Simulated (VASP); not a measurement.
# HfSn3S8 (R-3m) in VASP: single point with PBE

Aim: the single point of HfSn3S8 with PBE.

Everything below comes from runs of VASP 6.6.1. Logs are shortened: lines on timing, memory, paths and dates and some standing lists are left out, and cuts for length are marked.

## 1. The cell of the first run

Symmetry: R-3m, No. 166, trigonal system. Conventional cell: a = 7.470 Å, b = 7.470 Å, c = 18.144 Å, α = 90.00°, β = 90.00°, γ = 120.00°. Hf (site symmetry -3m) has 6 S at 2.58 Å within 3.4 Å. Within 3.4 Å of Sn (site symmetry 2/m) lie 6 S at 2.60 to 2.61 Å. Within 3.4 Å of S (site symmetry 3m) lie 3 Sn at 2.60 Å. Within 3.4 Å of S (site symmetry m) lie 1 Hf at 2.58 Å and 2 Sn at 2.61 Å.

## 2. Single point, PBE

INCAR reads:

```
ALGO = Normal ; EDIFF = 1E-7
ENCUT = 520 ; GGA = PE
ISIF = 2 ; ISMEAR = 0
LASPH = T ; LCHARG = F
LREAL = F ; LWAVE = F
NBANDS = 62 ; NELM = 60
PREC = Accurate ; SIGMA = 0.02
```

KPOINTS reads:

```
k-points
0
Gamma
  6 6 6
```

POSCAR reads:

```
HfSn3S8
1.0
    3.7350646044      2.1564405531      6.0479173363
   -3.7350646044      2.1564405531      6.0479173363
    0.0000000000     -4.3128811112      6.0479173345
Hf Sn S
1 3 8
Direct
    0.5000000000      0.5000000000      0.5000000000
    0.5000000000      0.0000000000      0.5000000000
    0.5000000000      0.5000000000      0.0000000000
    0.0000000000      0.5000000000      0.5000000000
    0.7464708041      0.7464708041      0.7464708041
    0.7450688661      0.2601020345      0.7450688661
    0.7450688661      0.7450688661      0.2601020345
    0.2601020345      0.7450688661      0.7450688661
    0.2535291959      0.2535291959      0.2535291959
    0.2549311339      0.7398979655      0.2549311339
    0.2549311339      0.2549311339      0.7398979655
    0.7398979655      0.2549311339      0.2549311339
```

Potentials or basis: VASP PAW PBE potentials, release 64 (Hf_pv, Sn_d, S).

On the command line:

```console
$ cat potpaw_PBE.64/Hf_pv/POTCAR potpaw_PBE.64/Sn_d/POTCAR potpaw_PBE.64/S/POTCAR > POTCAR
$ mpirun -np 1 vasp_std > vasp.out
```

OUTCAR:

```text
EDIFF = 1E-7
   ENCUT = 520
   GGA = PE
   ISIF = 2
   ISMEAR = 0
   LASPH = T
   LREAL = F
   NELM = 60
   PREC = Accurate

 ion  position               nearest neighbor table
   1  0.500  0.500  0.500-   7 2.58  11 2.58   8 2.58  10 2.58   6 2.58  12 2.58   3 3.71   3 3.71
                             4 3.71   2 3.71   2 3.71   4 3.71
   2  0.500  0.000  0.500-   5 2.60   9 2.60   8 2.61  12 2.61  11 2.61   7 2.61   1 3.71   1 3.71
                             3 3.74   3 3.74   4 3.74   4 3.74
   3  0.500  0.500  0.000-   5 2.60   9 2.60   8 2.61   6 2.61  10 2.61  12 2.61   1 3.71   1 3.71
                             2 3.74   4 3.74   2 3.74   4 3.74
   4  0.000  0.500  0.500-   5 2.60   9 2.60   6 2.61  10 2.61   7 2.61  11 2.61   1 3.71   1 3.71
                             3 3.74   3 3.74   2 3.74   2 3.74
   5  0.746  0.746  0.746-   3 2.60   2 2.60   4 2.60
   6  0.745  0.260  0.745-   1 2.58   4 2.61   3 2.61
   7  0.745  0.745  0.260-   1 2.58   2 2.61   4 2.61
   8  0.260  0.745  0.745-   1 2.58   2 2.61   3 2.61
   9  0.254  0.254  0.254-   3 2.60   2 2.60   4 2.60
  10  0.255  0.740  0.255-   1 2.58   4 2.61   3 2.61
  11  0.255  0.255  0.740-   1 2.58   2 2.61   4 2.61
  12  0.740  0.255  0.255-   1 2.58   2 2.61   3 2.61

  LATTYP: Found a trigonal (rhomboedric) cell.
 ALAT       =     7.4282062145
 COS(alpha) =     0.4943403165

  Lattice vectors:

 A1 = (   3.7350646044,   2.1564405531,   6.0479173363)
 A2 = (  -3.7350646044,   2.1564405531,   6.0479173363)
 A3 = (   0.0000000000,  -4.3128811112,   6.0479173345)

Analysis of symmetry for initial positions (statically):
=====================================================================
 Subroutine PRICEL returns:
 Original cell was already a primitive cell.

 Routine SETGRP: Setting up the symmetry group for a
 trigonal (rhombohedral) supercell.

 Subroutine GETGRP returns: Found 12 space group operations
 (whereof 12 operations were pure point group operations)
 out of a pool of 12 trial point group operations.

The static configuration has the point symmetry D_3d.

Analysis of symmetry for dynamics (positions and initial velocities):
=====================================================================
 Subroutine PRICEL returns:
 Original cell was already a primitive cell.

 Routine SETGRP: Setting up the symmetry group for a
 trigonal (rhombohedral) supercell.

 Subroutine GETGRP returns: Found 12 space group operations
 (whereof 12 operations were pure point group operations)
 out of a pool of 12 trial point group operations.

The dynamic configuration has the point symmetry D_3d.

 Subroutine INISYM returns: Found 12 space group operations
 (whereof 12 operations are pure point group operations),
 and found     1 'primitive' translations

----------------------------------------------------------------------------------------

                                     Primitive cell

  volume of cell :     292.2757

  direct lattice vectors                    reciprocal lattice vectors
     3.735064604  2.156440553  6.047917336     0.133866493  0.077287856  0.055115392
    -3.735064604  2.156440553  6.047917336    -0.133866493  0.077287856  0.055115392
     0.000000000 -4.312881111  6.047917335     0.000000000 -0.154575712  0.055115392

  length of vectors
     7.428206214  7.428206214  7.428206214     0.164107760  0.164107760  0.164107760

  position of ions in fractional coordinates (direct lattice)
     0.500000000  0.500000000  0.500000000
     0.500000000  0.000000000  0.500000000
     0.500000000  0.500000000  0.000000000
     0.000000000  0.500000000  0.500000000
     0.746470804  0.746470804  0.746470804
     0.745068866  0.260102035  0.745068866
     0.745068866  0.745068866  0.260102035
     0.260102035  0.745068866  0.745068866
     0.253529196  0.253529196  0.253529196
     0.254931134  0.739897965  0.254931134
     0.254931134  0.254931134  0.739897965
     0.739897965  0.254931134  0.254931134

  ion indices of the primitive-cell ions
   primitive index   ion index
                 1           1
                 2           2
                 3           3
                 4           4
                 5           5
                 6           6
                 7           7
                 8           8
                 9           9
                10          10
                11          11
                12          12

----------------------------------------------------------------------------------------

 KPOINTS: k-points

Automatic generation of k-mesh.
 Grid dimensions read from file:
 generate k-points for:    6    6    6

 Generating k-lattice:

  Cartesian coordinates                     Fractional coordinates (reciprocal lattice)
     0.022311082  0.012881309  0.009185899     0.166666667  0.000000000  0.000000000
    -0.022311082  0.012881309  0.009185899     0.000000000  0.166666667  0.000000000
     0.000000000 -0.025762619  0.009185899     0.000000000  0.000000000  0.166666667

  Length of vectors
     0.027351293  0.027351293  0.027351293

  Shift w.r.t. Gamma in fractional coordinates (k-lattice)
     0.000000000  0.000000000  0.000000000

 Subroutine IBZKPT returns following result:
 ===========================================

 Found     32 irreducible k-points:

 Following reciprocal coordinates:
            Coordinates               Weight
  0.000000  0.000000  0.000000      1.000000
  0.166667 -0.000000  0.000000      6.000000
  0.333333 -0.000000  0.000000      6.000000
  0.500000 -0.000000  0.000000      3.000000
  0.166667  0.166667  0.000000      6.000000
  0.333333  0.166667  0.000000     12.000000
[... 16 lines left out ...]
  0.500000  0.500000  0.166667      6.000000
 -0.333333  0.500000  0.166667     12.000000
 [... further k-points ...]
   k-points           NKPTS =     32   k-points in BZ     NKDIM =     32   number of bands    NBANDS=     62
   number of dos      NEDOS =    301   number of ions     NIONS =     12
   total plane-waves  NPLWV = 175616
   dimension x,y,z NGX =    56 NGY =   56 NGZ =   56
   dimension x,y,z NGXF=   112 NGYF=  112 NGZF=  112
   ions per type =               1   3   8
   NGX,Y,Z   is equivalent  to a cutoff of  12.53, 12.53, 12.53 a.u.
   NGXF,Y,Z  is equivalent  to a cutoff of  25.07, 25.07, 25.07 a.u.
 SYSTEM =  unknown system
   PREC   = accura    normal or accurate (medium, high low for compatibility)
   ISTART =      0    job   : 0-new  1-cont  2-samecut
   ICHARG =      2    charge: 1-file 2-atom 10-const
   ISPIN  =      1    spin polarized calculation?
   LNONCOLLINEAR =      F non collinear calculations
   LSORBIT =      F    spin-orbit coupling
   LASPH  =      T    aspherical Exc in radial PAW
   ENCUT  =  520.0 eV  38.22 Ry    6.18 a.u.  13.81 13.81 13.81*2*pi/ulx,y,z
   NELM   =     60;   NELMIN=  2; NELMDL= -5     # of ELM steps
   EDIFF  = 0.1E-06   stopping-criterion for ELM
   LREAL  =      F    real-space projection
   EDIFFG = 0.1E-05   stopping-criterion for IOM
   NSW    =      0    number of steps for IOM
   IBRION =     -1    ionic relax: 0-MD 1-quasi-New 2-CG
   NFREE  =      0    steps in history (QN), initial steepest desc. (CG)
   ISIF   =      2    stress and relaxation
   ISYM   =      2    0-nonsym 1-usesym 2-fastsym
   POTIM  = 0.5000    time-step for ionic-motion
   TEBEG  =    0.0;   TEEND  =   0.0 temperature during run
   PSTRESS=    0.0 pullay stress
   NELECT =     100.0000    total number of electrons
   NUPDOWN=      -1.0000    fix difference up-down
   EMIN   =  10.00;   EMAX   =-10.00  energy-range for DOS
   EFERMI =   0.00;   METHOD = LEGACY
   ISMEAR =     0;   SIGMA  =   0.02  broadening in eV -4-tet -1-fermi 0-gaus
   EFERMI_NEDOS =   21; number of points for ismear=-14 and -15
   IALGO  =     38    algorithm
   IMIX   =      4    mixing-type and parameters
     AMIX     =   0.40;   BMIX     =  1.00
     AMIX_MAG =   1.60;   BMIX_MAG =  1.00
  volume/ion in A,a.u.               =      24.36       164.36
  Fermi-wavevector in a.u.,A,eV,Ry     =   1.145013  2.163762 17.837998  1.311056
  Thomas-Fermi vector in A             =   2.281703
   LORBIT       =      0    0 simple, 1 ext, 2 COOP (PROOUT), +10 PAW based schemes
   GGA     = PE    functional components
   LHFCALC =     F    Hartree Fock is set to
   AEXX    =    0.0000 exact exchange contribution
   IVDW    =     0    specifies the selected vdW correction
   LEPSILON=     F    determine dielectric tensor
   LRPA    =     F    only Hartree local field effects (RPA)
 non-spin polarized calculation
 Gauss-broadening in eV      SIGMA  =   0.02
  energy-cutoff  :      520.00
  volume of cell :      292.28
 maximum number of plane-waves:      7894
   NGX = 27   NGY = 27   NGZ = 27

 number of electron     100.0000010 magnetization

 Free energy of the ion-electron system (eV)
  ---------------------------------------------------
  ext. energy  EPLUGINS =         0.00000000
  ---------------------------------------------------
  free energy    TOTEN  =       -61.91554629 eV

  energy without entropy =      -61.91554629  energy(sigma->0) =      -61.91554629

 E-fermi :   3.5953     XC(G=0):  -9.2209

 val. band max:        3.4974735573   @ k =   0.3333   0.1667   0.1667
 cond. band min:       4.2260345547   @ k =   0.0000   0.0000   0.0000
 fundamental gap:      0.7285609974
 Fermi energy:         3.5953312308

 k-point     1 :       0.0000    0.0000    0.0000
  band No.  band energies     occupation
      1     -27.1017      2.00000
      2     -27.1017      2.00000
      3     -27.0766      2.00000
      4     -17.5923      2.00000
      5     -17.5511      2.00000
      6     -17.5511      2.00000
[... 1549 lines left out ...]
     61       9.3324      0.00000
     62       9.4595      0.00000

 [... further k-points ...]

------------------------ aborting loop because EDIFF is reached ----------------------------------------

  FORCE on cell =-STRESS in cart. coord.  units (eV):
  Direction    XX          YY          ZZ          XY          YZ          ZX
  --------------------------------------------------------------------------------------
  -------------------------------------------------------------------------------------
  Total       -0.3974347     -0.3974347     -0.4701611      0.0000000      0.0000000      0.0000000
  in kB       -2.1786309     -2.1786309     -2.5772979      0.0000000      0.0000000      0.0000000
  external PRESSURE =      -2.3115199 kB  Pullay stress =       0.0000000 kB

 VOLUME and BASIS-vectors are now :
 -----------------------------------------------------------------------------
  energy-cutoff  :      520.00
  volume of cell :      292.28
      direct lattice vectors                 reciprocal lattice vectors
     3.735064604  2.156440553  6.047917336     0.133866493  0.077287856  0.055115392
    -3.735064604  2.156440553  6.047917336    -0.133866493  0.077287856  0.055115392
     0.000000000 -4.312881111  6.047917335     0.000000000 -0.154575712  0.055115392

 POSITION                                       TOTAL-FORCE (eV/Angst)
 -----------------------------------------------------------------------------------
      0.00000     -0.00000      9.07188         0.000000     -0.000000      0.000000
      1.86753     -1.07822      6.04792         0.000000     -0.000000      0.000000
      0.00000      2.15644      6.04792         0.000000     -0.000000      0.000000
     -1.86753     -1.07822      6.04792         0.000000     -0.000000     -0.000000
      0.00000     -0.00000     13.54378         0.000000      0.000000     -0.008481
      1.81138     -1.04580     10.58531        -0.030381      0.017540     -0.022065
      0.00000      2.09160     10.58531         0.000000     -0.035081     -0.022065
     -1.81138     -1.04580     10.58531         0.030381      0.017540     -0.022065
      0.00000     -0.00000      4.59997         0.000000     -0.000000      0.008481
     -1.81138      1.04580      7.55845         0.030381     -0.017540      0.022065
      0.00000     -2.09160      7.55845         0.000000      0.035081      0.022065
      1.81138      1.04580      7.55845        -0.030381     -0.017540      0.022065
 -----------------------------------------------------------------------------------
    total drift:                               -0.000000      0.000000      0.000000

  FREE ENERGIE OF THE ION-ELECTRON SYSTEM (eV)
  ---------------------------------------------------
  free  energy   TOTEN  =       -61.9155462912 eV

  energy  without entropy=      -61.9155462912  energy(sigma->0) =      -61.91554629
```

Run time: 12 min. Hardware: 1 thread of Intel Xeon Platinum 8259CL at 2.50GHz (Skylake/Cascade Lake), shared host; peak memory 0.74 GiB.

What came out:

- Free energy: -61.9155 eV
- Pressure: -0.2 GPa
- Largest force: 0.041 eV/Å
- Band gap on the k mesh: 0.73 eV (least direct gap 0.81 eV)

Forces on the atoms (eV/Å):
```
Hf   0.000  0.000  0.000
Sn   0.000  0.000  0.000
Sn   0.000  0.000  0.000
Sn   0.000  0.000  0.000
S    0.000  0.000 -0.008
S   -0.030  0.018 -0.022
S    0.000 -0.035 -0.022
S    0.030  0.018 -0.022
S    0.000  0.000  0.008
S    0.030 -0.018  0.022
S    0.000  0.035  0.022
S   -0.030 -0.018  0.022
```

Levels at points of the mesh, in eV from the valence-band top:
| k point | band 48 | band 49 | band 50 | band 51 | band 52 | band 53 |
| --- | --- | --- | --- | --- | --- | --- |
| (0.00, 0.00, 0.00) | -0.13 | -0.08 | -0.08 | 0.73 | 0.73 | 0.82 |
| (0.50, 0.00, 0.00) | -0.44 | -0.15 | -0.01 | 1.17 | 1.44 | 2.41 |
| (0.50, 0.50, 0.00) | -0.46 | -0.19 | -0.15 | 1.57 | 2.42 | 2.64 |
| (0.50, 0.50, 0.50) | -0.63 | -0.09 | -0.09 | 2.00 | 2.00 | 2.40 |

Caveat: semilocal functionals underestimate gaps, and a narrow one can read as zero; spin-orbit coupling is left out, which moves the levels of the heavy elements. A k mesh can miss the band edges.
